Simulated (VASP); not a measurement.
# Zn (P-1) in VASP: further runs

Zn is run at these levels: PBEsol; tasks: electric field gradients.

Everything below comes from runs of VASP 6.6.1. Logs are shortened: lines on timing, memory, paths and dates and some standing lists are left out, and cuts for length are marked.

## 1. The cell of the first run

The typed cell holds 2 atoms: a = 2.665 Å, b = 2.642 Å, c = 4.947 Å, α = 89.57°, β = 88.85°, γ = 119.13°.

## 2. Electric field gradients, PBEsol (equal xy, yz and zx shear strains of +2 %)

INCAR

```
SYSTEM = Zn
PREC     = Accurate       ! precision mode
ENCUT    = 520            ! plane-wave cutoff, eV
EDIFF    = 1E-8           ! SCF threshold, eV
ISMEAR   = -1             ! smearing method
SIGMA    = 0.03           ! smearing width, eV
LREAL    = .False.        ! projectors in reciprocal space
LASPH    = .True.         ! aspherical terms in the spheres
NELM     = 60             ! most SCF steps
ALGO     = Normal         ! electronic algorithm
ISIF     = 2              ! what is computed and relaxed
LWAVE    = .False.        ! write WAVECAR
LCHARG   = .False.        ! write CHGCAR
GGA      = PS             ! functional
LEFG     = .True.       
NBANDS   = 19             ! bands
```

KPOINTS

```
regular mesh
0
Gamma
  18 18 8
  0 0 0
```

POSCAR

```
Zn
1.0
    2.6647980532      0.0266479805      0.0266479805
   -1.3093211985      2.2944588197      0.0097538378
    0.0494670000      0.0494670000      4.9467000000
Zn
2
Direct
    0.3333333333      0.6666666667      0.2500000000
    0.6666666667      0.3333333333      0.7500000000
```

Potentials or basis: VASP PAW PBE potentials, release 64 (Zn).

Started as:

```bash
$ cat potpaw_PBE.64/Zn/POTCAR > POTCAR
$ mpirun -np 1 vasp_std > vasp.out
```

OUTCAR:

```text
SYSTEM = Zn
   PREC = Accurate
   ENCUT = 520
   EDIFF = 1E-8
   ISMEAR = -1
   LREAL = .False.
   LASPH = .True.
   NELM = 60
   ISIF = 2
   GGA = PS

 ion  position               nearest neighbor table
   1  0.333  0.667  0.250-   2 2.88   2 2.89   2 2.90   2 2.92   2 2.94   2 2.96
   2  0.667  0.333  0.750-   1 2.88   1 2.89   1 2.90   1 2.92   1 2.94   1 2.96

  LATTYP: Found a triclinic cell.
 ALAT       =     2.6881553850
 B/A-ratio  =     0.9827452114
 C/A-ratio  =     1.8403678124
 COS(alpha) =     0.0074204947
 COS(beta)  =     0.0272158148
 COS(gamma) =     0.5000757388

  Lattice vectors:

 A1 = (   1.3554768547,   2.3211068002,   0.0364018183)
 A2 = (  -1.3093211985,   2.2944588197,   0.0097538378)
 A3 = (   0.0494670000,   0.0494670000,   4.9467000000)

Analysis of symmetry for initial positions (statically):
=====================================================================
 Subroutine PRICEL returns:
 Original cell was already a primitive cell.

 Routine SETGRP: Setting up the symmetry group for a
 triclinic supercell.

 Subroutine GETGRP returns: Found  2 space group operations
 (whereof  2 operations were pure point group operations)
 out of a pool of  2 trial point group operations.

The static configuration has the point symmetry S_2 .

Analysis of symmetry for dynamics (positions and initial velocities):
=====================================================================
 Subroutine PRICEL returns:
 Original cell was already a primitive cell.

 Routine SETGRP: Setting up the symmetry group for a
 triclinic supercell.

 Subroutine GETGRP returns: Found  2 space group operations
 (whereof  2 operations were pure point group operations)
 out of a pool of  2 trial point group operations.

The dynamic configuration has the point symmetry S_2 .

 Subroutine INISYM returns: Found  2 space group operations
 (whereof  2 operations are pure point group operations),
 and found     1 'primitive' translations

----------------------------------------------------------------------------------------

                                     Primitive cell

  volume of cell :      30.4120

  direct lattice vectors                    reciprocal lattice vectors
     2.664798053  0.026647981  0.026647981     0.373191727  0.212984870 -0.005861766
    -1.309321198  2.294458820  0.009753838    -0.004291111  0.433402162 -0.004291111
     0.049467000  0.049467000  4.946700000    -0.002001931 -0.002001931  0.202195011

  length of vectors
     2.665064520  2.641771832  4.947194645     0.429731289  0.433444646  0.202214831

  position of ions in fractional coordinates (direct lattice)
     0.333333333  0.666666667  0.250000000
     0.666666667  0.333333333  0.750000000

  ion indices of the primitive-cell ions
   primitive index   ion index
                 1           1
                 2           2

----------------------------------------------------------------------------------------

 KPOINTS: regular mesh

Automatic generation of k-mesh.
 Grid dimensions read from file:
 generate k-points for:   18   18    8

 Generating k-lattice:

  Cartesian coordinates                     Fractional coordinates (reciprocal lattice)
     0.020732874  0.011832493 -0.000325654     0.055555556 -0.000000000  0.000000000
    -0.000238395  0.024077898 -0.000238395    -0.000000000  0.055555556 -0.000000000
    -0.000250241 -0.000250241  0.025274376     0.000000000 -0.000000000  0.125000000

  Length of vectors
     0.023873960  0.024080258  0.025276854

  Shift w.r.t. Gamma in fractional coordinates (k-lattice)
     0.000000000  0.000000000  0.000000000

 Subroutine IBZKPT returns following result:
 ===========================================

 Found   1300 irreducible k-points:

 Following reciprocal coordinates:
            Coordinates               Weight
  0.000000  0.000000  0.000000      1.000000
  0.055556  0.000000 -0.000000      2.000000
  0.111111  0.000000 -0.000000      2.000000
  0.166667  0.000000 -0.000000      2.000000
  0.222222  0.000000 -0.000000      2.000000
  0.277778  0.000000 -0.000000      2.000000
[... 16 lines left out ...]
 -0.333333  0.055556  0.000000      2.000000
 -0.277778  0.055556  0.000000      2.000000
 [... further k-points ...]
   k-points           NKPTS =   1300   k-points in BZ     NKDIM =   1300   number of bands    NBANDS=     19
   number of dos      NEDOS =    301   number of ions     NIONS =      2
   total plane-waves  NPLWV =  16000
   dimension x,y,z NGX =    20 NGY =   20 NGZ =   40
   dimension x,y,z NGXF=    40 NGYF=   40 NGZF=   80
   ions per type =               2
   NGX,Y,Z   is equivalent  to a cutoff of  12.48, 12.59, 13.44 a.u.
   NGXF,Y,Z  is equivalent  to a cutoff of  24.95, 25.17, 26.88 a.u.
 SYSTEM =  Zn
   PREC   = accura    normal or accurate (medium, high low for compatibility)
   ISTART =      0    job   : 0-new  1-cont  2-samecut
   ICHARG =      2    charge: 1-file 2-atom 10-const
   ISPIN  =      1    spin polarized calculation?
   LNONCOLLINEAR =      F non collinear calculations
   LSORBIT =      F    spin-orbit coupling
   LASPH  =      T    aspherical Exc in radial PAW
   ENCUT  =  520.0 eV  38.22 Ry    6.18 a.u.   4.96  4.91  9.20*2*pi/ulx,y,z
   NELM   =     60;   NELMIN=  2; NELMDL= -5     # of ELM steps
   EDIFF  = 0.1E-07   stopping-criterion for ELM
   LREAL  =      F    real-space projection
   EDIFFG = 0.1E-06   stopping-criterion for IOM
   NSW    =      0    number of steps for IOM
   IBRION =     -1    ionic relax: 0-MD 1-quasi-New 2-CG
   NFREE  =      0    steps in history (QN), initial steepest desc. (CG)
   ISIF   =      2    stress and relaxation
   ISYM   =      2    0-nonsym 1-usesym 2-fastsym
   POTIM  = 0.5000    time-step for ionic-motion
   TEBEG  =    0.0;   TEEND  =   0.0 temperature during run
   PSTRESS=    0.0 pullay stress
   NELECT =      24.0000    total number of electrons
   NUPDOWN=      -1.0000    fix difference up-down
   EMIN   =  10.00;   EMAX   =-10.00  energy-range for DOS
   EFERMI =   0.00;   METHOD = LEGACY
   ISMEAR =    -1;   SIGMA  =   0.03  broadening in eV -4-tet -1-fermi 0-gaus
   EFERMI_NEDOS =   21; number of points for ismear=-14 and -15
   IALGO  =     38    algorithm
   IMIX   =      4    mixing-type and parameters
     AMIX     =   0.40;   BMIX     =  1.00
     AMIX_MAG =   1.60;   BMIX_MAG =  1.00
  volume/ion in A,a.u.               =      15.21       102.62
  Fermi-wavevector in a.u.,A,eV,Ry     =   1.512853  2.858878 31.139991  2.288725
  Thomas-Fermi vector in A             =   2.622722
   LORBIT       =      0    0 simple, 1 ext, 2 COOP (PROOUT), +10 PAW based schemes
   GGA     = PS    functional components
   LHFCALC =     F    Hartree Fock is set to
   AEXX    =    0.0000 exact exchange contribution
   IVDW    =     0    specifies the selected vdW correction
   LEPSILON=     F    determine dielectric tensor
   LRPA    =     F    only Hartree local field effects (RPA)
 non-spin polarized calculation
  energy-cutoff  :      520.00
  volume of cell :       30.41
 maximum number of plane-waves:       838
   NGX =  9   NGY =  9   NGZ = 19

 number of electron      24.0000010 magnetization

 Free energy of the ion-electron system (eV)
  ---------------------------------------------------
  ext. energy  EPLUGINS =         0.00000000
  ---------------------------------------------------
  free energy    TOTEN  =        -3.13715214 eV

  energy without entropy =       -3.13592012  energy(sigma->0) =       -3.13653613

 E-fermi :   3.0272     XC(G=0): -11.7015

 val. band max:        3.0270609394   @ k =  -0.4444  -0.0000   0.2500
 cond. band min:       3.0272762712   @ k =  -0.2778  -0.3889   0.1250
 fundamental gap:      0.0002153318
 Fermi energy:         3.0272151081

 k-point     1 :       0.0000    0.0000    0.0000
  band No.  band energies     occupation
      1      -7.4774      2.00000
      2      -5.6464      2.00000
      3      -4.9416      2.00000
      4      -4.7531      2.00000
      5      -4.7010      2.00000
      6      -4.6674      2.00000
[... 11 lines left out ...]
     18      21.6691      0.00000
     19      22.2181      0.00000

 k-point     2 :       0.0556    0.0000   -0.0000
  band No.  band energies     occupation
      1      -7.3875      2.00000
      2      -5.6074      2.00000
      3      -4.9335      2.00000
      4      -4.7586      2.00000
      5      -4.7076      2.00000
      6      -4.6487      2.00000
[... 11 lines left out ...]
     18      21.3934      0.00000
     19      22.8925      0.00000

 k-point     3 :       0.1111    0.0000   -0.0000
  band No.  band energies     occupation
      1      -7.1212      2.00000
      2      -5.5013      2.00000
      3      -4.9169      2.00000
      4      -4.7726      2.00000
      5      -4.7182      2.00000
      6      -4.5913      2.00000
[... 11 lines left out ...]
     18      20.5426      0.00000
     19      21.5264      0.00000

 k-point     4 :       0.1667    0.0000   -0.0000
  band No.  band energies     occupation
      1      -6.6926      2.00000
      2      -5.3661      2.00000
      3      -4.9049      2.00000
      4      -4.7955      2.00000
      5      -4.6843      2.00000
      6      -4.5684      2.00000
[... 407 lines left out ...]
     18      18.5541      0.00000
     19      19.0575      0.00000

 k-point    23 :      -0.3333    0.0556    0.0000
  band No.  band energies     occupation
      1      -5.4533      2.00000
      2      -5.2683      2.00000
      3      -4.9762      2.00000
      4      -4.7542      2.00000
      5      -4.6221      2.00000
      6      -4.5978      2.00000
[... 11 lines left out ...]
     18      19.1354      0.00000
     19      19.4269      0.00000

 k-point    24 :      -0.2778    0.0556    0.0000
  band No.  band energies     occupation
      1      -5.8091      2.00000
      2      -5.2378      2.00000
      3      -4.8468      2.00000
      4      -4.8215      2.00000
      5      -4.7845      2.00000
      6      -4.5444      2.00000
[... 11 lines left out ...]
     18      19.0343      0.00000
     19      19.7540      0.00000

 [... further k-points ...]

------------------------ aborting loop because EDIFF is reached ----------------------------------------

  FORCE on cell =-STRESS in cart. coord.  units (eV):
  Direction    XX          YY          ZZ          XY          YZ          ZX
  --------------------------------------------------------------------------------------
  -------------------------------------------------------------------------------------
  Total       -1.0810931     -1.0164501     -0.7058314     -0.1210425     -0.0716972     -0.0920396
  in kB      -56.9545349    -53.5489878    -37.1848629     -6.3768058     -3.7771753     -4.8488657
  external PRESSURE =     -49.2294619 kB  Pullay stress =       0.0000000 kB

 VOLUME and BASIS-vectors are now :
 -----------------------------------------------------------------------------
  energy-cutoff  :      520.00
  volume of cell :       30.41
      direct lattice vectors                 reciprocal lattice vectors
     2.664798053  0.026647981  0.026647981     0.373191727  0.212984870 -0.005861766
    -1.309321198  2.294458820  0.009753838    -0.004291111  0.433402162 -0.004291111
     0.049467000  0.049467000  4.946700000    -0.002001931 -0.002001931  0.202195011

 POSITION                                       TOTAL-FORCE (eV/Angst)
 -----------------------------------------------------------------------------------
      0.02775      1.55089      1.25206         0.011866      0.001961      0.000155
      1.37719      0.81969      3.73104        -0.011866     -0.001961     -0.000155
 -----------------------------------------------------------------------------------
    total drift:                                0.000000     -0.000000      0.000000

  FREE ENERGIE OF THE ION-ELECTRON SYSTEM (eV)
  ---------------------------------------------------
  free  energy   TOTEN  =        -3.1371521390 eV

  energy  without entropy=       -3.1359201163  energy(sigma->0) =       -3.13653613

 Electric field gradients (V/A^2)
---------------------------------------------------------------------
 ion       V_xx      V_yy      V_zz      V_xy      V_xz      V_yz
---------------------------------------------------------------------
   1     -16.953   -18.248    35.201     3.420     1.228     0.860
   2     -16.953   -18.248    35.201     3.420     1.228     0.860
---------------------------------------------------------------------

 Electric field gradients after diagonalization (V/A^2)
 (convention: |V_zz| > |V_xx| > |V_yy|)
----------------------------------------------------------------------
 ion       V_xx      V_yy      V_zz     asymmetry (V_yy - V_xx)/ V_zz
----------------------------------------------------------------------
   1     -21.082   -14.165    35.247       0.196
   2     -21.082   -14.165    35.247       0.196
----------------------------------------------------------------------

           NMR quadrupolar parameters

 Cq : quadrupolar parameter    Cq=e*Q*V_zz/h
 eta: asymmetry parameters     (V_yy - V_xx)/ V_zz
 Q  : nuclear electric quadrupole moment in mb (millibarn)
----------------------------------------------------------------------
 ion       Cq(MHz)       eta       Q (mb)
----------------------------------------------------------------------
   1       0.085       0.196       1.000
   2       0.085       0.196       1.000
----------------------------------------------------------------------
```

Wall time 5.7 min (1 thread of Intel Xeon Platinum 8488C (Sapphire Rapids), shared host); peak memory 0.65 GiB.

What came out:

- Free energy: -3.1372 eV
- Pressure: -4.9 GPa
- Largest force: 0.012 eV/Å
- Band gap on the k mesh: zero (bands 12 and 13 overlap by 4.70 eV)
- Largest electric field gradient by atom: Zn +35.2 V/Å²

Forces in eV/Å, atoms in the order of the input:
```
Zn   0.012  0.002  0.000
Zn  -0.012 -0.002  0.000
```

Levels at points of the mesh, in eV from the Fermi level:
| k point | band 10 | band 11 | band 12 | band 13 | band 14 | band 15 |
| --- | --- | --- | --- | --- | --- | --- |
| (0.00, 0.00, 0.00) | -7.15 | -7.14 | -3.74 | -3.12 | 13.53 | 16.98 |
| (0.50, 0.00, 0.00) | -6.96 | -3.03 | -2.39 | 2.28 | 3.43 | 3.75 |
| (0.00, 0.50, 0.00) | -6.95 | -2.94 | -2.26 | 2.45 | 3.51 | 3.95 |
| (0.50, 0.50, 0.00) | -6.94 | -2.84 | -2.13 | 2.63 | 3.59 | 4.15 |
| (0.00, 0.00, 0.50) | -7.25 | -7.22 | -7.21 | 4.50 | 4.50 | 17.98 |
| (0.50, 0.00, 0.50) | -6.96 | -2.20 | -1.91 | -0.36 | 0.09 | 9.37 |
| (0.00, 0.50, 0.50) | -6.96 | -2.07 | -1.86 | -0.14 | 0.19 | 9.64 |
| (0.50, 0.50, 0.50) | -6.95 | -1.91 | -1.83 | 0.13 | 0.24 | 10.01 |

Electric field gradients, principal values (V/Å²):
```csv
atom,least,middle,greatest (by size)
1 Zn,-14.165,-21.082,35.247
2 Zn,-14.165,-21.082,35.247
```

Caveat: the cell differs from its parent crystal (equal xy, yz and zx shear strains of +2 %); the cell stands under tension; without QUAD_EFG the Cq values of the log hold for a quadrupole moment of 1 mb, not for the nuclei; the PAW data sets were made with another functional, which shifts forces and pressure a little.

(Part 1 of 2 ends here.)
